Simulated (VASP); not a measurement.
Write the native input for VASP 6.6.1 that does the following.

| Property | Result |
| --- | --- |
| Task | single point |
| Functional | PBE |
| Potentials or basis | VASP PAW PBE potentials, release 64 (Hg, H) |
| Cutoff | 500 eV |
| k mesh | 6 × 6 × 4 |
| Occupations | gaussian, width 0.1 eV |
| Spin | no spin polarisation |
| Dipole correction | no |
| Further INCAR settings | ALGO = Normal; EDIFF = 1e-06; NBANDS = 14 |

The structure of HgH lies in POSCAR:

```
HgH
1.0
    3.0752441261      0.0000000000      0.0000000000
    0.0000000000      3.0752441261      0.0000000000
    0.0000000000      0.0000000000      3.0615530000
Hg H
1 1
Direct
    0.0000000000      0.0000000000      0.0000000000
    0.5000000000      0.5000000000      0.5000000000
```

The cell was generated, and may not be a known phase.

One way to write it, as run:

INCAR

```
ALGO = Normal
EDIFF = 1E-6
ENCUT = 500
GGA = PE
GGA_COMPAT = F
ISIF = 2
ISMEAR = 0
LASPH = T
LCHARG = F
LREAL = F
LWAVE = F
NBANDS = 14
NELM = 120
PREC = Accurate
SIGMA = 0.1
```

KPOINTS

```
k-points
0
Gamma
  6 6 4
```

Potentials or basis: VASP PAW PBE potentials, release 64 (Hg, H).

Run with:

```console
$ cat potpaw_PBE.64/Hg/POTCAR potpaw_PBE.64/H/POTCAR > POTCAR
$ mpirun -np 1 vasp_std > vasp.out
```

It gave:

```json
{
  "Pressure": "0.2 GPa",
  "Band gap on the k mesh": "zero (an odd number of electrons rules out a gap without spin polarisation)"
}
```

Caveat: the k points lie up to 0.51 Å⁻¹ apart, too coarse for converged energies and pressures of a metal; spin-orbit coupling is left out, which moves the levels of the heavy elements; an odd number of electrons without spin polarisation forces a metal; a magnetic or distorted state may lie lower.

Run time: 6.8 s on 1 thread of Intel Xeon 8481C (shared host), peak memory 0.14 GiB.
